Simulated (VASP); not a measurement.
Wanted: the native input for a VASP 6.6.1 run.

```
Task                   : single point
Functional             : LDA
Potentials or basis    : VASP PAW LDA potentials, release 64 (Au)
Cutoff                 : 500 eV
k mesh                 : 14 × 14 × 14
Occupations            : fermi-dirac, width 0.05 eV
Spin                   : no spin polarisation
Dipole correction      : no
Further INCAR settings : ALGO = Normal; EDIFF = 1e-06; NBANDS = 12
```

The structure of Au lies in POSCAR:

```
Au
1.0
    2.1449750195      0.0000000000      0.0000000000
    0.0000000000      2.1449750195      0.0000000000
    0.0000000000      0.0000000000      2.1449750195
Au
1
Direct
    0.0000000000      0.0000000000      0.0000000000
```

This isn't the form of Au at room conditions, which is fcc.

One way to write it, as run:

INCAR

```
SYSTEM = Au
PREC = Accurate
ENCUT = 500
EDIFF = 1E-6
ISMEAR = -1
SIGMA = 0.05
LREAL = .FALSE.
LASPH = .TRUE.
NELM = 120
ALGO = Normal
ISIF = 2
LWAVE = .FALSE.
LCHARG = .TRUE.
GGA = CA
LELF = .TRUE.
LVHAR = .TRUE.
NBANDS = 12
GGA_COMPAT = .FALSE.
```

KPOINTS

```
Automatic mesh
0
G
  14 14 14
  0 0 0
```

Potentials or basis: VASP PAW LDA potentials, release 64 (Au).

Launch:

```console
$ cat potpaw_LDA.64/Au/POTCAR > POTCAR
$ mpirun -np 1 vasp_std > vasp.out
```

It gave:

The pressure is 561.1 GPa and the band gap on the k mesh is zero (an odd number of electrons rules out a gap without spin polarisation).

Caveat: the cell stands under pressure; spin-orbit coupling is left out, which moves the levels of the heavy elements.

Run time: 6.7 s on 1 thread of Intel(R) Xeon(R) Platinum 8259CL CPU @ 2.50GHz (Skylake/Cascade Lake), on a shared host, peak memory 0.12 GiB.
